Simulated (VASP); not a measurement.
# Gd2YN3 (P-3m1) in VASP: single point with PBE

Aim: the single point of Gd2YN3 with PBE.

All numbers are computed with VASP 6.6.1; they aren't measurements. Logs are shortened: lines on timing, memory, paths and dates and some standing lists are left out, and cuts for length are marked.

## (1) The cell of the first run

It takes space group P-3m1 (No. 164, trigonal). Conventional cell: a = 3.507 Å, b = 3.507 Å, c = 8.595 Å, α = 90.00°, β = 90.00°, γ = 120.00°. Within 3.3 Å of Y (site symmetry -3m) lie 6 N at 2.47 Å. Gd (site symmetry 3m) has 6 N at 2.49 Å within 3.3 Å. N (site symmetry 3m) has 3 Y at 2.47 Å and 3 Gd at 2.49 Å within 3.3 Å. N (site symmetry -3m) has 6 Gd at 2.49 Å within 3.3 Å.

## (2) Single point, PBE, collinear spin, ferromagnetic start

Input file INCAR:

```
  ALGO = All
  EDIFF = 1E-6
  ENCUT = 800
  GGA = PE
  GGA_COMPAT = F
  ISEARCH = 1
  ISIF = 2
  ISMEAR = 0
  ISPIN = 2
  KPAR = 4
  LASPH = T
  LCHARG = F
  LMAXMIX = 6
  LORBIT = 11
  LREAL = F
  LWAVE = F
  MAGMOM = 0 7 7 0 0 0
  NBANDS = 44
  NELM = 300
  PREC = Accurate
  SIGMA = 0.15
```

Input file KPOINTS:

```
k-points
0
Gamma
  4 4 2
```

Input file POSCAR:

```
Gd2YN3
1.0
    3.5072553673     -0.0000000029      0.0000000000
   -1.7536276812      3.0373722471      0.0000000000
    0.0000000000      0.0000000000      8.5950817780
Y Gd N
1 2 3
Direct
    0.0000000000      0.0000000000      0.0000000000
    0.3333333333      0.6666666667      0.3322770353
    0.6666666667      0.3333333333      0.6677229647
    0.6666666667      0.3333333333      0.1643612351
    0.3333333333      0.6666666667      0.8356387649
    0.0000000000      0.0000000000      0.5000000000
```

Potentials or basis: VASP PAW PBE potentials, release 64 (Y_sv, Gd, N).

The run is started by

```
cat potpaw_PBE.64/Y_sv/POTCAR potpaw_PBE.64/Gd/POTCAR potpaw_PBE.64/N/POTCAR > POTCAR
mpirun -np 4 vasp_std > vasp.out
```

OUTCAR:

```text
EDIFF = 1E-6
   ENCUT = 800
   GGA = PE
   ISIF = 2
   ISMEAR = 0
   ISPIN = 2
   LASPH = T
   LORBIT = 11
   LREAL = F
   NELM = 300
   PREC = Accurate

 ion  position               nearest neighbor table
   1  0.000  0.000  0.000-   4 2.47   5 2.47   4 2.47   5 2.47   4 2.47   5 2.47   2 3.50   3 3.50
                             2 3.50   3 3.50   3 3.50   2 3.50
   2  0.333  0.667  0.332-   6 2.49   6 2.49   6 2.49   4 2.49   4 2.49   4 2.49   1 3.50   1 3.50
                             1 3.50   3 3.52   3 3.52   3 3.52
   3  0.667  0.333  0.668-   6 2.49   6 2.49   6 2.49   5 2.49   5 2.49   5 2.49   1 3.50   1 3.50
                             1 3.50   2 3.52   2 3.52   2 3.52
   4  0.667  0.333  0.164-   1 2.47   1 2.47   1 2.47   2 2.49   2 2.49   2 2.49
   5  0.333  0.667  0.836-   1 2.47   1 2.47   1 2.47   3 2.49   3 2.49   3 2.49
   6  0.000  0.000  0.500-   2 2.49   3 2.49   3 2.49   2 2.49   3 2.49   2 2.49

  LATTYP: Found a hexagonal cell.
 ALAT       =     3.5072553673
 C/A-ratio  =     2.4506575307

  Lattice vectors:

 A1 = (   3.5072553673,  -0.0000000029,   0.0000000000)
 A2 = (  -1.7536276812,   3.0373722471,   0.0000000000)
 A3 = (   0.0000000000,   0.0000000000,   8.5950817780)

Analysis of symmetry for initial positions (statically):
=====================================================================
 Subroutine PRICEL returns:
 Original cell was already a primitive cell.

 Routine SETGRP: Setting up the symmetry group for a
 hexagonal supercell.

 Subroutine GETGRP returns: Found 12 space group operations
 (whereof 12 operations were pure point group operations)
 out of a pool of 24 trial point group operations.

The static configuration has the point symmetry D_3d.

Analysis of symmetry for dynamics (positions and initial velocities):
=====================================================================
 Subroutine PRICEL returns:
 Original cell was already a primitive cell.

 Routine SETGRP: Setting up the symmetry group for a
 hexagonal supercell.

 Subroutine GETGRP returns: Found 12 space group operations
 (whereof 12 operations were pure point group operations)
 out of a pool of 24 trial point group operations.

The dynamic configuration has the point symmetry D_3d.

Analysis of structural, dynamic, and magnetic symmetry:
=====================================================================
 Subroutine PRICEL returns:
 Original cell was already a primitive cell.

 Routine SETGRP: Setting up the symmetry group for a
 hexagonal supercell.

 Subroutine GETGRP returns: Found 12 space group operations
 (whereof 12 operations were pure point group operations)
 out of a pool of 24 trial point group operations.

The overall configuration has the point symmetry D_3d.

 Subroutine INISYM returns: Found 12 space group operations
 (whereof 12 operations are pure point group operations),
 and found     1 'primitive' translations

----------------------------------------------------------------------------------------

                                     Primitive cell

  volume of cell :      91.5620

  direct lattice vectors                    reciprocal lattice vectors
     3.507255367 -0.000000003  0.000000000     0.285123236  0.164615977  0.000000000
    -1.753627681  3.037372247  0.000000000     0.000000000  0.329231954  0.000000000
     0.000000000  0.000000000  8.595081778     0.000000000  0.000000000  0.116345606

  length of vectors
     3.507255367  3.507255367  8.595081778     0.329231954  0.329231954  0.116345606

  position of ions in fractional coordinates (direct lattice)
     0.000000000  0.000000000  0.000000000
     0.333333333  0.666666667  0.332277035
     0.666666667  0.333333333  0.667722965
     0.666666667  0.333333333  0.164361235
     0.333333333  0.666666667  0.835638765
     0.000000000  0.000000000  0.500000000

  ion indices of the primitive-cell ions
   primitive index   ion index
                 1           1
                 2           2
[... 37 lines left out ...]
  0.000000  0.000000  0.500000      1.000000
  0.250000  0.000000  0.500000      6.000000
  0.500000  0.000000  0.500000      3.000000
  0.250000  0.250000  0.500000      6.000000
   k-points           NKPTS =      8   k-points in BZ     NKDIM =      8   number of bands    NBANDS=     44
   number of dos      NEDOS =    301   number of ions     NIONS =      6
   total plane-waves  NPLWV =  81920
   dimension x,y,z NGX =    32 NGY =   32 NGZ =   80
   dimension x,y,z NGXF=    64 NGYF=   64 NGZF=  160
   ions per type =               1   2   3
   NGX,Y,Z   is equivalent  to a cutoff of  15.17, 15.17, 15.47 a.u.
   NGXF,Y,Z  is equivalent  to a cutoff of  30.34, 30.34, 30.95 a.u.
 SYSTEM =  unknown system
   PREC   = accura    normal or accurate (medium, high low for compatibility)
   ISTART =      0    job   : 0-new  1-cont  2-samecut
   ICHARG =      2    charge: 1-file 2-atom 10-const
   ISPIN  =      2    spin polarized calculation?
   LNONCOLLINEAR =      F non collinear calculations
   LSORBIT =      F    spin-orbit coupling
   LASPH  =      T    aspherical Exc in radial PAW
   ENCUT  =  800.0 eV  58.80 Ry    7.67 a.u.   8.09  8.09 19.82*2*pi/ulx,y,z
   NELM   =    300;   NELMIN=  2; NELMDL= -5     # of ELM steps
   EDIFF  = 0.1E-05   stopping-criterion for ELM
   LREAL  =      F    real-space projection
   EDIFFG = 0.1E-04   stopping-criterion for IOM
   NSW    =      0    number of steps for IOM
   IBRION =     -1    ionic relax: 0-MD 1-quasi-New 2-CG
   NFREE  =      0    steps in history (QN), initial steepest desc. (CG)
   ISIF   =      2    stress and relaxation
   ISYM   =      2    0-nonsym 1-usesym 2-fastsym
   POTIM  = 0.5000    time-step for ionic-motion
   TEBEG  =    0.0;   TEEND  =   0.0 temperature during run
   PSTRESS=    0.0 pullay stress
   NELECT =      62.0000    total number of electrons
   NUPDOWN=      -1.0000    fix difference up-down
   EMIN   =  10.00;   EMAX   =-10.00  energy-range for DOS
   EFERMI =   0.00;   METHOD = LEGACY
   ISMEAR =     0;   SIGMA  =   0.15  broadening in eV -4-tet -1-fermi 0-gaus
   EFERMI_NEDOS =   21; number of points for ismear=-14 and -15
   IALGO  =     58    algorithm
   IMIX   =      4    mixing-type and parameters
     AMIX     =   0.40;   BMIX     =  1.00
     AMIX_MAG =   1.60;   BMIX_MAG =  1.00
  volume/ion in A,a.u.               =      15.26       102.98
  Fermi-wavevector in a.u.,A,eV,Ry     =   1.437585  2.716642 28.118496  2.066651
  Thomas-Fermi vector in A             =   2.556647
   LORBIT       =     11    0 simple, 1 ext, 2 COOP (PROOUT), +10 PAW based schemes
   GGA     = PE    functional components
   LHFCALC =     F    Hartree Fock is set to
   AEXX    =    0.0000 exact exchange contribution
   IVDW    =     0    specifies the selected vdW correction
   LEPSILON=     F    determine dielectric tensor
   LRPA    =     F    only Hartree local field effects (RPA)
 spin polarized calculation
 Gauss-broadening in eV      SIGMA  =   0.15
  energy-cutoff  :      800.00
  volume of cell :       91.56
 maximum number of plane-waves:      4732
   NGX = 17   NGY = 17   NGZ = 39

 number of electron      62.0000005 magnetization      13.9979452

 Free energy of the ion-electron system (eV)
  ---------------------------------------------------
  ext. energy  EPLUGINS =         0.00000000
  ---------------------------------------------------
  free energy    TOTEN  =       -64.61496728 eV

  energy without entropy =      -64.61311038  energy(sigma->0) =      -64.61403883

 E-fermi :   3.9641     XC(G=0): -11.4507

 val. band max:        3.7341717944   @ k =   0.5000   0.0000   0.0000
 cond. band min:       4.1695697833   @ k =   0.0000   0.0000   0.0000
 fundamental gap:      0.4353979889
 Fermi energy:         3.9641026834

 spin component 1

 k-point     1 :       0.0000    0.0000    0.0000
  band No.  band energies     occupation
      1     -39.6500      1.00000
      2     -39.6030      1.00000
      3     -37.1146      1.00000
      4     -17.6135      1.00000
      5     -17.5862      1.00000
      6     -16.8892      1.00000
[... 357 lines left out ...]
     42       7.6563      0.00000
     43       9.8517      0.00000
 Fermi energy:         3.9641026834

 spin component 2

 k-point     1 :       0.0000    0.0000    0.0000
  band No.  band energies     occupation
      1     -37.0997      1.00000
      2     -36.5488      1.00000
      3     -36.4915      1.00000
      4     -17.4163      1.00000
      5     -16.8603      1.00000
      6     -16.8603      1.00000
[... 357 lines left out ...]
     42       8.3523      0.00000
     43      10.0160      0.00000
 [bands above 43 left out]

------------------------ aborting loop because EDIFF is reached ----------------------------------------

  FORCE on cell =-STRESS in cart. coord.  units (eV):
  Direction    XX          YY          ZZ          XY          YZ          ZX
  --------------------------------------------------------------------------------------
  -------------------------------------------------------------------------------------
  Total        0.0237672      0.0237672     -0.2202767     -0.0000000      0.0000000      0.0000000
  in kB        0.4158856      0.4158856     -3.8544624     -0.0000000      0.0000000      0.0000000
  external PRESSURE =      -1.0075637 kB  Pullay stress =       0.0000000 kB

 VOLUME and BASIS-vectors are now :
 -----------------------------------------------------------------------------
  energy-cutoff  :      800.00
  volume of cell :       91.56
      direct lattice vectors                 reciprocal lattice vectors
     3.507255367 -0.000000003  0.000000000     0.285123236  0.164615977  0.000000000
    -1.753627681  3.037372247  0.000000000     0.000000000  0.329231954  0.000000000
     0.000000000  0.000000000  8.595081778     0.000000000  0.000000000  0.116345606

 POSITION                                       TOTAL-FORCE (eV/Angst)
 -----------------------------------------------------------------------------------
      0.00000      0.00000      0.00000        -0.000000      0.000000      0.000000
      0.00000      2.02491      2.85595        -0.000000      0.000000     -0.062226
      1.75363      1.01246      5.73913         0.000000     -0.000000      0.062226
      1.75363      1.01246      1.41270         0.000000     -0.000000     -0.030895
      0.00000      2.02491      7.18238        -0.000000      0.000000      0.030895
      0.00000      0.00000      4.29754        -0.000000      0.000000      0.000000
 -----------------------------------------------------------------------------------
    total drift:                               -0.000000      0.000000      0.000000

  FREE ENERGIE OF THE ION-ELECTRON SYSTEM (eV)
  ---------------------------------------------------
  free  energy   TOTEN  =       -64.6149672850 eV

  energy  without entropy=      -64.6131107713  energy(sigma->0) =      -64.61403903

 total charge

# of ion       s       p       d       f       tot
--------------------------------------------------
    1        2.187   6.506   1.022   0.085   9.800
    2        2.034   5.666   0.535   7.002  15.236
    3        2.034   5.666   0.535   7.002  15.236
    4        1.243   2.362   0.000   0.000   3.604
    5        1.243   2.362   0.000   0.000   3.604
    6        1.246   2.359   0.000   0.000   3.605
--------------------------------------------------
tot          9.987  24.919   2.091  14.088  51.086

 magnetization (x)

# of ion       s       p       d       f       tot
--------------------------------------------------
    1       -0.001  -0.000   0.043  -0.001   0.041
    2       -0.005  -0.079   0.080   6.800   6.796
    3       -0.005  -0.079   0.080   6.800   6.796
    4       -0.004  -0.050   0.000   0.000  -0.055
    5       -0.004  -0.050   0.000   0.000  -0.055
    6       -0.007  -0.080   0.000   0.000  -0.087
--------------------------------------------------
tot         -0.028  -0.339   0.203  13.599  13.436
```

It took 2.3 min on 4 MPI ranks of Intel Xeon 6975P-C (Granite Rapids), shared host; peak memory 0.5 GiB.

Results:

* Free energy: -64.6150 eV
* Pressure: -0.1 GPa
* Largest force: 0.062 eV/Å
* Band gap on the k mesh: zero (filled and empty bands overlap)
* Net moment: 14.00 μB per cell
* Site moments: Y +0.04; Gd +6.80; N -0.06, -0.09 (each value once) μB
* Valence electrons inside the program's atomic spheres: Y 9.80; Gd 15.24; N 3.60

Forces on the atoms (eV/Å):
```
Y    0.000  0.000  0.000
Gd   0.000  0.000 -0.062
Gd   0.000  0.000  0.062
N    0.000  0.000 -0.031
N    0.000  0.000  0.031
N    0.000  0.000  0.000
```

Stress tensor (GPa, compression positive):
```
 0.04  0.00  0.00
 0.00  0.04  0.00
 0.00  0.00 -0.39
```

Levels at points of the mesh, in eV from the Fermi level:
Spin up:
```
           k point  band 34  band 35  band 36  band 37  band 38  band 39  band 40  band 41  band 42  band 43
(0.00, 0.00, 0.00)    -1.81    -1.81     0.21     0.21     0.21     2.70     2.71     2.79     3.67     4.01
(0.50, 0.00, 0.00)    -2.03    -1.83    -1.46    -0.26    -0.23    -0.23     3.44     3.71     5.68     5.77
(0.00, 0.00, 0.50)    -1.08    -0.85    -0.85    -0.56    -0.56     2.85     3.13     3.32     3.33     3.57
(0.50, 0.00, 0.50)    -1.91    -1.58    -1.29    -1.00    -0.71     1.11     1.40     5.37     6.19     6.40
```
Spin down:
| k point | band 20 | band 21 | band 22 | band 23 | band 24 | band 25 | band 26 | band 27 | band 28 | band 29 |
| --- | --- | --- | --- | --- | --- | --- | --- | --- | --- | --- |
| (0.00, 0.00, 0.00) | -1.98 | -1.98 | -0.62 | -0.60 | -0.60 | 1.81 | 1.87 | 2.10 | 2.10 | 2.28 |
| (0.50, 0.00, 0.00) | -1.98 | -1.98 | -1.22 | -0.70 | -0.68 | 0.24 | 1.87 | 2.08 | 2.08 | 2.11 |
| (0.00, 0.00, 0.50) | -1.60 | -1.26 | -1.26 | -1.04 | -1.04 | 1.72 | 1.89 | 2.13 | 2.13 | 2.21 |
| (0.50, 0.00, 0.50) | -1.80 | -1.51 | -1.32 | -1.15 | -1.13 | 1.05 | 1.37 | 2.05 | 2.08 | 2.11 |

Caveat: the k points lie up to 0.52 Å⁻¹ apart; spin-orbit coupling is left out, which moves the levels of the heavy elements; semilocal functionals describe open f shells poorly, which spoils levels, moments and volumes.

The gap in the log of VASP goes by the Fermi energy; the results here count the filled bands.